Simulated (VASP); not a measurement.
YN:

```
Y N
1.0
     0.00000    2.43850    2.43850
     2.43850    0.00000    2.43850
     2.43850    2.43850    0.00000
Y N
1 1
Direct
  0.00000 0.00000 0.00000
  0.50000 0.50000 0.50000
```

Program: VASP 6.6.1. Alike in all runs: no spin polarisation; cell as given.

Question: Order these runs on this cell by their pressure, lowest first.
A. level PBEsol; potentials or basis VASP PAW PBE potentials, release 64 (Y_sv, N); k mesh 9 × 9 × 9; cutoff (eV) 600; smearing fermi-dirac 0.05 eV; dipole correction no
B. level PBE-based screened hybrid with 25 % exact exchange; potentials or basis VASP PAW PBE potentials, release 64 (Y_sv, N); k mesh 5 × 5 × 5; cutoff (eV) 520; smearing fermi-dirac 0.05 eV; dipole correction no; grid for exact exchange (PRECFOCK) Normal
C. level PBE; potentials or basis VASP PAW PBE potentials, release 64 (Y_sv, N); k mesh 12 × 12 × 12; cutoff (eV) 640; smearing gaussian 0.03 eV; tolerance level tight; purpose bands; route KPOINTS_OPT
D. level LDA; potentials or basis VASP PAW LDA potentials, release 64 (Y_sv, N); k mesh 9 × 9 × 9; cutoff (eV) 600; smearing fermi-dirac 0.05 eV; dipole correction no

Answer: D (-5.8 GPa), A (-2.3 GPa), B (0.5 GPa), C (2.6 GPa).

Caveats: some runs use coarse meshes; the PAW data sets were made with another functional, which shifts forces and pressure a little (at least some runs); the cell stands under tension (at least some runs).

Cost: 4 timed runs behind this (inputs of 2 atoms) took 26 s to 10 min of wall time each, on one MPI rank of various AMD EPYC and Intel Xeon processors. Of these: PBEsol single point, 26 s; LDA single point, 33 s; PBE band structure, 2 min. Launch command: `mpirun -np 1 vasp_std > vasp.out`. This isn't a like-for-like benchmark. The hosts were shared with other jobs.
